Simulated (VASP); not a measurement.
Write the native input for VASP 6.6.1 that does the following.

| Property | Result |
| --- | --- |
| Task | single point |
| Functional | PBE |
| Potentials or basis | VASP PAW PBE potentials, release 64 (Cr_pv) |
| Cutoff | 500 eV |
| k mesh | 13 × 13 × 13 |
| Occupations | fermi-dirac, width 0.05 eV |
| Spin | collinear spin, ferromagnetic start |
| Starting moments | [1.74] μB |
| Fixed moment | 1.8 μB |
| Dipole correction | no |
| Further INCAR settings | ALGO = Normal; EDIFF = 1e-06; NBANDS = 16 |

The structure of Cr lies in POSCAR:

```
Cr
1.0
   -1.4419500000      1.4419500000      1.4419500000
    1.4419500000     -1.4419500000      1.4419500000
    1.4419500000      1.4419500000     -1.4419500000
Cr
1
Direct
    0.0000000000      0.0000000000      0.0000000000
```

The input as run:

INCAR

```
SYSTEM = Cr
ALGO = Normal
EDIFF = 1E-6
ENCUT = 500
GGA = PE
GGA_COMPAT = .FALSE.
ISIF = 2
ISMEAR = -1
ISPIN = 2
LASPH = .TRUE.
LCHARG = .TRUE.
LELF = .TRUE.
LMAXMIX = 4
LORBIT = 11
LREAL = .FALSE.
LVHAR = .TRUE.
LWAVE = .FALSE.
MAGMOM = 1.74
NBANDS = 16
NELM = 200
NUPDOWN = 1.8
PREC = Accurate
SIGMA = 0.05
```

KPOINTS

```
k-points
0
G
  13 13 13
  0 0 0
```

Potentials or basis: VASP PAW PBE potentials, release 64 (Cr_pv).

The run is started by

```console
$ cat potpaw_PBE.64/Cr_pv/POTCAR > POTCAR
$ mpirun -np 1 vasp_std > vasp.out
```

It gave:

```yaml
Pressure: 14.5 GPa
Net_moment: 1.80 μB per cell
Site_moments: Cr +1.68 μB
Valence_electrons_inside_the_program's_atomic_spheres: Cr 11.00
```

Caveat: the cell stands under pressure; the total moment is fixed, so each spin has its own Fermi level and the state may be an excited one.

Run time: 25 s on 1 thread of Intel(R) Xeon(R) Processor (Emerald Rapids), with other jobs on the host, peak memory 0.14 GiB.
